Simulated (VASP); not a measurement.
Set up this calculation in VASP 6.6.1, as the native input.

```yaml
Task: single point
Functional: r2SCAN
Potentials_or_basis: VASP PAW PBE potentials, release 64 (Mg, O, Sr_sv)
Cutoff: 520 eV
k_mesh: 8 × 8 × 8
Occupations: gaussian, width 0.01 eV
Spin: no spin polarisation
Dipole_correction: no
Further_INCAR_settings: ALGO = Normal; EDIFF = 1e-07; NBANDS = 25
```

SrMg2O3:

```
Mg O Sr
1.0
    -1.66586    1.66586    6.77908
     1.66586   -1.66586    6.77908
     1.66586    1.66586   -6.77908
Mg O Sr
2 3 1
Cartesian
  0.0000 0.0000 11.1893
  0.0000 0.0000 2.3688
  0.0000 0.0000 9.2022
  0.0000 0.0000 0.0000
  0.0000 0.0000 4.3560
  0.0000 0.0000 6.7791
```

One way to write it, as run:

POSCAR

```
SrMg2O3
1.0
   -1.6658638070      1.6658638070      6.7790804358
    1.6658638070     -1.6658638070      6.7790804358
    1.6658638070      1.6658638070     -6.7790804358
Mg O Sr
2 3 1
Direct
    0.8252827387      0.8252827387      0.0000000000
    0.1747172613      0.1747172613      0.0000000000
    0.6787207081      0.6787207081      0.0000000000
    0.0000000000      0.0000000000      0.0000000000
    0.3212792919      0.3212792919      0.0000000000
    0.5000000000      0.5000000000      0.0000000000
```

INCAR.step1

```
PREC = Accurate
ENCUT = 520
ISMEAR = 0
SIGMA = 0.01
LREAL = F
LASPH = T
NELM = 80
NBANDS = 25
GGA = PE
ALGO = Normal
EDIFF = 1E-4
LWAVE = T
LCHARG = F
```

INCAR.step2

```
PREC = Accurate
ENCUT = 520
EDIFF = 1E-7
ISMEAR = 0
SIGMA = 0.01
LREAL = F
LASPH = T
NELM = 80
ALGO = Normal
ISIF = 2
LWAVE = F
LCHARG = T
METAGGA = R2SCAN
LMIXTAU = T
LELF = T
LVHAR = T
NBANDS = 25
ISTART = 1
```

KPOINTS

```
Automatic mesh
0
Gamma
  8 8 8
```

Potentials or basis: VASP PAW PBE potentials, release 64 (Mg, O, Sr_sv).

Command:

```bash
$ cat potpaw_PBE.64/Mg/POTCAR potpaw_PBE.64/O/POTCAR potpaw_PBE.64/Sr_sv/POTCAR > POTCAR
$ cp INCAR.step1 INCAR
$ mpirun -np 1 vasp_std > vasp.out
$ cp INCAR.step2 INCAR
$ mpirun -np 1 vasp_std > vasp.out
```

It gave:

| Item | Value |
| --- | --- |
| Pressure | 0.1 GPa |
| Largest force | 0.048 eV/Å |
| Band gap on the k mesh | 3.16 eV (least direct gap 3.33 eV) |

Caveat: the PAW data sets were made with another functional, which shifts forces and pressure a little.

Run time: 19 min on 1 thread of Intel(R) Xeon(R) Platinum 8488C (Sapphire Rapids), with other jobs on the host, peak memory 0.49 GiB.
